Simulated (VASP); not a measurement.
A run of VASP 6.6.1 is set up as follows.

Contents of INCAR:

```
PREC = Accurate ; ENCUT = 520
EDIFF = 1E-6 ; ISMEAR = -1
SIGMA = 0.1 ; LREAL = F
LASPH = T ; NELM = 120
ALGO = Normal ; ISIF = 2
LWAVE = F ; LCHARG = F
GGA = PS ; NBANDS = 44
GGA_COMPAT = F
```

The input KPOINTS:

```
Automatic mesh
0
Gamma
  3 5 3
  0.5 0.5 0.5
```

POSCAR

```
ZnCoAgI2F3
1.0
    6.0578660000     -0.0848220000      0.0802250000
   -0.0547970000      3.8445540000     -0.0878760000
    0.0880090000     -0.1492260000      6.8302240000
Zn Ag F Co I
1 1 3 1 2
Direct
    0.0116330000      0.8698730000      0.3074740000
    0.5047300000      0.3128800000      0.2856430000
    0.2723160000      0.8580700000      0.0941950000
    0.0079030000      0.3051730000      0.2794510000
    0.7508200000      0.7988760000      0.0598700000
    0.4086000000      0.3089100000      0.8912190000
    0.6622090000      0.8247140000      0.7072560000
    0.1611790000      0.3224920000      0.5290190000
```

Potentials or basis: VASP PAW PBE potentials, release 64 (Zn, Ag, F, Co, I).

Command:

```sh
$ cat potpaw_PBE.64/Zn/POTCAR potpaw_PBE.64/Ag/POTCAR potpaw_PBE.64/F/POTCAR potpaw_PBE.64/Co/POTCAR potpaw_PBE.64/I/POTCAR > POTCAR
$ mpirun -np 1 vasp_std > vasp.out
```

(1) What does it give for the pressure?

(2) What does it give for the largest force?

(3) What does it give for the band gap on the k mesh?

Results:

(1) 4.5 GPa.

(2) 9.133 eV/Å.

(3) zero (an odd number of electrons rules out a gap without spin polarisation).

Caveat: the stress differs along the axes, from 1 to 8 GPa; the PAW data sets were made with another functional, which shifts forces and pressure a little; spin-orbit coupling is left out, which moves the levels of the heavy elements; an odd number of electrons without spin polarisation forces a metal; a magnetic or distorted state may lie lower; the run has no spin polarisation; semilocal functionals often make such compounds metallic where correlation or magnetic order opens a gap, which also shifts bond lengths.

Timing: the PBEsol single point behind this (8 atoms in its input) took 3.9 min of wall time on one MPI rank of Intel Xeon (Emerald Rapids). The host was shared with other jobs, which can slow a run.
